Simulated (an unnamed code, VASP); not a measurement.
## MoS2 in VASP and in the unnamed code

```
S Mo
1.0
     3.12007    0.00000    0.00000
    -1.56004    2.70206    0.00000
     0.00000    0.00000   24.87408
S Mo
2 1
Direct
  0.66667 0.33333 0.55413
  0.66667 0.33333 0.68320
  0.33333 0.66667 0.62156
```

Alike in both runs: task single point; functional LDA; k mesh 12 × 12 × 1; occupations gaussian, width 0.04 eV; no spin polarisation.

|  | VASP | unnamed code |
| --- | --- | --- |
| version | VASP 6.6.1 | unnamed code |
| potentials or method | VASP PAW LDA potentials, release 64 (S, Mo_sv), cutoff 400 eV | scalar-relativistic, plane waves, PAW |
| valence electrons in the cell | 26 | 26 |

```tsv
	VASP	unnamed code	unnamed code less VASP
gap on the k mesh at the Fermi level (eV)	1.70	1.70	-0.003
least direct gap on the mesh (eV)	1.95	1.95	-0.006
rms of the force components (eV/Å)	0.925	0.927	+0.0025
```

The unnamed code warns that its potentials were made for another functional, while VASP's fit it. LDA's correlation is that of Perdew and Zunger in VASP and of Perdew and Wang (1992) in the unnamed code. The unnamed code's warnings: xc potential rough in thin density.

Run times:

|  | VASP | unnamed code |
| --- | --- | --- |
| wall time | not given | 1.8 s |
| run on | 1 core | 4 threads |
| processor | Intel Xeon Platinum 8375C (Ice Lake) | Intel Xeon 6975P-C (Granite Rapids) |
| launch command | `mpirun -np 1 vasp_std > vasp.out` | `dft run input.yaml --threads 4 --pin off --max-ram 10240MiB --backend cpu --events-out ev --progress --plain --runs-dir out` |

Each run was timed once on a host shared with other jobs, which can slow it. A time includes anything else that the run computed. The unnamed code was a development build. These times show the scale of the cost.
